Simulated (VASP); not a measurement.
Runs of VASP 6.6.1 on CdH2O2. The structure is that of space group P3m1 (No. 156), or close to it. The cells are those of the table. 

```csv
cell,gap on the mesh (eV),pressure (GPa),largest force (eV/Å)
"a = 3.840, b = 3.840, c = 4.486 Å, angles 90.0, 90.0, 120.0°, 5 atoms",1.12,-4.8,0.56
"a = 3.840, b = 3.840, c = 4.619 Å, angles 90.0, 90.0, 120.0°, 5 atoms",1.11,-7.5,1.70
"a = 3.840, b = 3.840, c = 4.397 Å, angles 90.0, 90.0, 120.0°, 5 atoms",1.13,-2.7,0.97
"a = 3.840, b = 3.840, c = 4.353 Å, angles 90.0, 90.0, 120.0°, 5 atoms",1.13,(b),1.44
"a = 3.840, b = 3.840, c = 4.575 Å, angles 90.0, 90.0, 120.0°, 5 atoms",1.12,(a),1.35
"a = 3.840, b = 3.840, c = 4.530 Å, angles 90.0, 90.0, 120.0°, 5 atoms",1.12,(c),0.97
"a = 3.840, b = 3.840, c = 4.264 Å, angles 90.0, 90.0, 120.0°, 5 atoms",1.13,1.0,2.49
"a = 3.840, b = 3.840, c = 4.597 Å, angles 90.0, 90.0, 120.0°, 5 atoms",1.12,-7.1,1.52
```

Alike in all rows: task single point; level PBEsol; potentials or basis VASP PAW PBE potentials, release 64 (Cd, H, O); no spin polarisation; k mesh 9 × 9 × 6; cutoff (eV) 520; smearing gaussian 0.05 eV.

Q: Estimate the missing entries.

A: (a) -6.6; (b) -1.5; (c) -5.7.

Caveats: the PAW data sets were made with another functional, which shifts forces and pressure a little; the cell stands under tension (at least some runs); the stress differs along the axes, from -11 to -6 GPa (at least some runs); the stress differs along the axes, from -5 to 2 GPa (at least some runs); the stress differs along the axes, from -5 to 5 GPa (at least some runs); the stress differs along the axes, from -4 to 11 GPa (at least some runs).

A k mesh can miss the band edges, and the runs leave out spin-orbit coupling on Cd.

Run times: 8 timed runs behind this (PBEsol single point; inputs of 5 atoms) took 76 s to 2.6 min of wall time each (median 1.9 min), on one MPI rank of virtual AMD Turin. Launch command: `mpirun -np 1 vasp_std > vasp.out`. The hosts were shared with other jobs.
